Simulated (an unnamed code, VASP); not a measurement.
## MgO: VASP beside the unnamed code

INCAR

```
SYSTEM = MgO
PREC = Accurate
ENCUT = 840
EDIFF = 1E-6
ISMEAR = -1
SIGMA = 0.001
LREAL = .FALSE.
LASPH = .TRUE.
NELM = 120
ALGO = Normal
ISIF = 2
LWAVE = .FALSE.
LCHARG = .FALSE.
GGA = PE
NBANDS = 15
GGA_COMPAT = .FALSE.
```

File KPOINTS:

```
regular mesh
0
G
  8 8 8
  0 0 0
```

File POSCAR:

```
MgO
1.0
    0.0000000000      2.1056500000      2.1056500000
    2.1056500000      0.0000000000      2.1056500000
    2.1056500000      2.1056500000      0.0000000000
Mg O
1 1
Direct
    0.0000000000      0.0000000000      0.0000000000
    0.5000000000      0.5000000000      0.5000000000
```

Input for the unnamed code:

```yaml
crystal:
  lattice:
    - [0.0, 2.10565, 2.10565]
    - [2.10565, 0.0, 2.10565]
    - [2.10565, 2.10565, 0.0]
  atoms:
    - { symbol: Mg, position: [0.0, 0.0, 0.0] }
    - { symbol: O, position: [0.5, 0.5, 0.5] }
hamiltonian:
  xc: pbe
  pseudopotentials: { kind: paw }
basis:
  ecutwfc: 420
kpoints:
  mp_grid: { grid: [8, 8, 8] }
scf:
  occupations: { method: fermi_dirac, width: 0.001 }
  lower_state_search: "off"
  algorithm: density_mixing
  max_iter: 60
  mixing: {}
output:
  forces: true
  stress: true
```

Alike in both runs: task single point; functional PBE; k mesh 8 × 8 × 8; occupations fermi-dirac, width 0.001 eV; no spin polarisation.

|  | VASP | unnamed code |
| --- | --- | --- |
| version | VASP 6.6.1 | unnamed code |
| potentials or method | VASP PAW PBE potentials, release 64 (Mg_sv, O) | PAW, plane waves, scalar-relativistic |
| plane-wave cutoff (eV) | 840 | 420 |
| valence electrons in the cell | 16 | 16 |

```tsv
	VASP	unnamed code	unnamed code less VASP
pressure (GPa)	4.9	4.8	-0.10
```

How long it took:

|  | VASP | unnamed code |
| --- | --- | --- |
| wall time | not given | 4.4 s |
| run on | 1 core | 2 threads |
| processor | Intel Xeon Platinum 8375C (Ice Lake) | Intel Xeon Platinum 8259CL (Skylake/Cascade Lake) |
| launch command | `mpirun -np 1 vasp_std > vasp.out` | `dft run input.yaml --threads 2 --pin off --max-ram 5120MiB --backend cpu --events-out ev --progress --plain --runs-dir out` |

Each time is that of a single run on a host shared with other jobs, which can slow it. A run may also have computed things that aren't shown. The unnamed code was a development build.
